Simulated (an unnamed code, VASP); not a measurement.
**Two plane-wave programs on EuBi**

```
Eu Bi
1.0
     0.00000    3.79558    3.79558
     3.79558    0.00000    3.79558
     3.79558    3.79558    0.00000
Eu Bi
1 1
Direct
  0.00000 0.00000 0.00000
  0.25000 0.25000 0.25000
```

Alike in both runs: task single point; functional PBE; k mesh 8 × 8 × 8; occupations gaussian, width 0.05 eV; collinear spin.

```csv
,VASP,unnamed code
version,VASP 6.6.1,unnamed code
potentials or method,"VASP PAW PBE potentials, release 64 (Eu, Bi_d)","scalar-relativistic, plane waves, PAW"
plane-wave cutoff (eV),520,420
valence electrons in the cell,32,32
```

The unnamed code gave:

* gap on the k mesh at the Fermi level (eV): none
* pressure (GPa): -1.1
* net moment per atom (μB): 3.00
* size of the moment on the site where the two differ most (μB): 0.38

Task: Which values does VASP return?

Result: gap on the k mesh at the Fermi level (eV): none; pressure (GPa): -1.0; net moment per atom (μB): 3.72; size of the moment on the site where the two differ most (μB): 0.17.

The net moments are unlike, so the other rows may belong to different states. Site moments also hang on the region over which each program counts them. A gap of «none» marks a metal or a gap that the smearing closes. The unnamed code's warnings: given moment on shells.

Neither program's run includes spin-orbit coupling.

Run times:

|  | VASP | unnamed code |
| --- | --- | --- |
| wall time | not given | 10 s |
| run on | 1 core | 2 threads |
| processor | Intel Xeon 6975P-C (Granite Rapids) | AMD EPYC 7R43 (Zen 3) |
| launch command | `mpirun -np 1 vasp_std > vasp.out` | `dft run input.yaml --threads 2 --pin off --max-ram 2662MiB --backend cpu --events-out ev --progress --plain --runs-dir out` |

Each run was timed once on a shared host, so it is rough. A run may also have computed things that aren't shown. The unnamed code was a development build.
